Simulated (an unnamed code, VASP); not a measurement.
**Ge in VASP and in the unnamed code**

```xyz
2
Lattice="0.0000 2.8288 2.7581 2.8288 0.0000 2.7581 2.8288 2.8288 0.0000" Properties=species:S:1:pos:R:3 pbc="T T T"
Ge    2.8288    2.8288    2.7581
Ge    4.2432    4.2432    4.1371
```

Change from the starting cell: strain +0.000 along x and y, -0.025 along z, atoms carried along.

Alike in both runs: task single point; functional r2SCAN; k mesh 10 × 10 × 10; occupations gaussian, width 0.05 eV; no spin polarisation.

```csv
,VASP,unnamed code
version,VASP 6.6.1,unnamed code
potentials or method,"VASP PAW PBE potentials, release 64 (Ge_d)","scalar-relativistic, plane waves, PAW"
plane-wave cutoff (eV),520,500
valence electrons in the cell,28,28
```

|  | VASP | unnamed code | unnamed code less VASP |
| --- | --- | --- | --- |
| gap on the k mesh at the Fermi level (eV) | 0.38 | 0.40 | +0.023 |
| least direct gap on the mesh (eV) | 0.51 | 0.55 | +0.042 |
| pressure (GPa) | 2.7 | 2.7 | -0.05 |
| traceless stress, the component that is largest in VASP (GPa) | 1.37 | 1.37 | -0.006 |

VASP's potentials were made for PBE, not for r2SCAN.

How long it took:

- unnamed code: 4.6 s of wall time on 1 thread of an Intel Xeon 6975P-C (Granite Rapids), started by `dft run input.yaml --threads 1 --pin off --max-ram 2560MiB --backend cpu --events-out ev --progress --plain --runs-dir out`.

Each time is that of a single run on a host shared with other jobs, which can slow it. A time includes anything else that the run computed. The unnamed code was a development build. These times show the scale of the cost.
